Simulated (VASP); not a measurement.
Wanted: the native input for a VASP 6.6.1 run.

| Item | Value |
| --- | --- |
| Task | single point |
| Functional | PBEsol |
| Dispersion | D3(BJ) |
| Potentials or basis | VASP PAW PBE potentials, release 64 (I, Ag) |
| Cutoff | 500 eV |
| k mesh | 7 × 7 × 7 |
| Occupations | fermi-dirac, width 0.05 eV |
| Spin | no spin polarisation |
| Dipole correction | no |
| Further INCAR settings | ALGO = Normal; EDIFF = 1e-06; NBANDS = 16 |

The structure of AgI lies in POSCAR:

```
AgI
1.0
    0.0000000000      3.1791554369      3.1791554369
    3.1791554369      0.0000000000      3.1791554369
    3.1791554369      3.1791554369      0.0000000000
I Ag
1 1
Direct
    0.7500000000      0.7500000000      0.7500000000
    0.0000000000      0.0000000000      0.0000000000
```

One way to write it, as run:

INCAR

```
SYSTEM = AgI
PREC     = Accurate       ! precision mode
ENCUT    = 500            ! plane-wave cutoff, eV
EDIFF    = 1E-6           ! SCF threshold, eV
ISMEAR   = -1             ! smearing method
SIGMA    = 0.05           ! smearing width, eV
LREAL    = .FALSE.        ! projectors in reciprocal space
LASPH    = .TRUE.         ! aspherical terms in the spheres
NELM     = 120            ! most SCF steps
ALGO     = Normal         ! electronic algorithm
ISIF     = 2              ! what is computed and relaxed
LWAVE    = .FALSE.        ! write WAVECAR
LCHARG   = .FALSE.        ! write CHGCAR
GGA      = PS             ! functional
IVDW     = 12             ! dispersion correction
NBANDS   = 16             ! bands
GGA_COMPAT= .FALSE.
```

KPOINTS

```
regular mesh
0
G
  7 7 7
  0 0 0
```

Potentials or basis: VASP PAW PBE potentials, release 64 (I, Ag).

The run is started by

```console
$ cat potpaw_PBE.64/I/POTCAR potpaw_PBE.64/Ag/POTCAR > POTCAR
$ mpirun -np 1 vasp_std > vasp.out
```

Results of the run:

```yaml
Pressure: -0.1 GPa
Band_gap_on_the_k_mesh: 1.20 eV
Dispersion_energy_per_atom: -0.334 eV
```

Caveat: the PAW data sets were made with another functional, which shifts forces and pressure a little; spin-orbit coupling is left out, which moves the levels of the heavy elements.

Run time: 29 s on 1 thread of Intel Xeon 8259CL, with other jobs on the host, peak memory 0.22 GiB.
